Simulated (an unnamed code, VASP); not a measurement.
One calculation of MoS2, two programs

File INCAR:

```
PREC = Accurate ; ENCUT = 400
EDIFF = 1E-6 ; ISMEAR = 0
SIGMA = 0.05 ; LREAL = False
LASPH = True ; NELM = 120
ALGO = Normal ; ISIF = 2
LWAVE = False ; LCHARG = True
LDIPOL = True ; IDIPOL = 3
DIPOL = 0.5 0.5 0.389 ; GGA = PE
IVDW = 12 ; LELF = True
LVHAR = True ; LVACPOTAV = True
NBANDS = 35 ; GGA_COMPAT = False
NELMDL = -8
```

File KPOINTS:

```
Automatic mesh
0
Gamma
  9 9 1
```

Contents of POSCAR:

```
MoS2
1.0
    3.1540344390      0.0000000000      0.0000000000
   -1.5770172195      2.7314739486      0.0000000000
    0.0000000000      0.0000000000     23.7698274688
Mo S
2 4
Direct
    0.0000000000      0.0000000000      0.2552587677
    0.6666666667      1.8333333333      0.5234522892
    0.3333333333      0.6666666667      0.3212018995
    0.3333333333      0.6666666667      0.1893156358
    0.3333333333      1.1666666667      0.5893954210
    0.3333333333      1.1666666667      0.4575091573
```

Input for the unnamed code:

```yaml
crystal:
  lattice:
    - [3.1540365449, 0.0, 0.0]
    - [-1.5770182725, 2.7314757724, 0.0]
    - [0.0, 0.0, 23.7698264576]
  atoms:
    - { symbol: Mo, position: [0.0, 0.0, 0.2552587679] }
    - { symbol: S, position: [0.3333333333, 0.6666666667, 0.3212018919] }
    - { symbol: S, position: [0.3333333333, 0.6666666667, 0.1893156438] }
    - { symbol: Mo, position: [0.6666666667, 1.8333333333, 0.5234522795] }
    - { symbol: S, position: [0.3333333333, 1.1666666667, 0.5893954036] }
    - { symbol: S, position: [0.3333333333, 1.1666666667, 0.4575091555] }
basis:
  ecutwfc: 420
kpoints:
  mp_grid: { grid: [9, 9, 1] }
hamiltonian:
  xc: pbe
  pseudopotentials: { kind: paw, paw: { folder: soft_1 } }
  dispersion: d3bj
scf:
  occupations: { method: gaussian, width: 0.05 }
output:
  forces: true
  eigenvalues: true
efield:
  axis: 3
  dipole_correction: true
  ramp_width: 0.04
```

Alike in both runs: task single point; functional PBE; dispersion D3(BJ); k mesh 9 × 9 × 1; occupations gaussian, width 0.05 eV; no spin polarisation.

```csv
,VASP,unnamed code
version,VASP 6.6.1,unnamed code
potentials or method,"VASP PAW PBE potentials, release 64 (Mo_sv, S), cutoff 400 eV","scalar-relativistic, plane waves, PAW"
valence electrons in the cell,52,52
```

|  | VASP | unnamed code | unnamed code less VASP |
| --- | --- | --- | --- |
| gap on the k mesh at the Fermi level (eV) | 1.47 | 1.45 | -0.015 |
| least direct gap on the mesh (eV) | 1.76 | 1.76 | -0.004 |
| rms of the force components (eV/Å) | 0.016 | 0.016 | 0.0000 |

Time and hardware:

- unnamed code: 26 s of wall time on 1 thread of an Arm Neoverse V1, started by `dft run input.yaml --threads 1 --pin off --max-ram 3072MiB --backend cpu --events-out ev --progress --plain --runs-dir out`.

Each time is that of a single run on a host shared with other jobs, which can slow it. A run may also have computed things that aren't shown. The unnamed code was a development build.
